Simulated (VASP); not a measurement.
Set up this calculation in VASP 6.6.1, as the native input.

```yaml
Task: single point
Functional: PBE
Potentials_or_basis: VASP PAW PBE potentials, release 64 (Y_sv, Ti_sv)
Cutoff: 550 eV
k_mesh: 6 × 6 × 4
Occupations: gaussian, width 0.1 eV
Spin: no spin polarisation
Dipole_correction: no
Second_try: not_converged
Further_INCAR_settings: ALGO = All; EDIFF = 1e-06; NBANDS = 44
```

The structure of YTi lies in POSCAR:

```
YTi
1.0
    6.3931284507      0.0000000000      0.0000000000
   -3.1965642254      5.5366116480      0.0000000000
    0.0000000000      0.0000000000      4.9046334871
Y Ti
3 3
Direct
    0.5000000000      0.0000000000      0.0000000000
    0.5000000000      0.5000000000      0.0000000000
    0.0000000000      0.5000000000      0.0000000000
    0.0000000000      0.0000000000      0.0000000000
    0.3333333333      0.6666666667      0.5000000000
    0.6666666667      0.3333333333      0.5000000000
```

These files were run (other wordings do the same):

INCAR

```
PREC = Accurate
ENCUT = 550
EDIFF = 1E-6
ISMEAR = 0
SIGMA = 0.1
LREAL = F
LASPH = T
NELM = 300
ALGO = All
ISIF = 2
LWAVE = F
LCHARG = F
GGA = PE
NBANDS = 44
GGA_COMPAT = F
ISEARCH = 1
KPAR = 4
```

KPOINTS

```
Automatic mesh
0
Gamma
  6 6 4
```

Potentials or basis: VASP PAW PBE potentials, release 64 (Y_sv, Ti_sv).

Run with:

```console
$ cat potpaw_PBE.64/Y_sv/POTCAR potpaw_PBE.64/Ti_sv/POTCAR > POTCAR
$ mpirun -np 4 vasp_std > vasp.out
```

It gave:

The pressure is 0.1 GPa and the band gap on the k mesh is zero (an odd number of electrons rules out a gap without spin polarisation).

Wall time 5.1 min on 4 MPI ranks on Intel(R) Xeon(R) Platinum 8259CL CPU @ 2.50GHz (Skylake/Cascade Lake), with other jobs on the host, peak memory 0.54 GiB a rank.
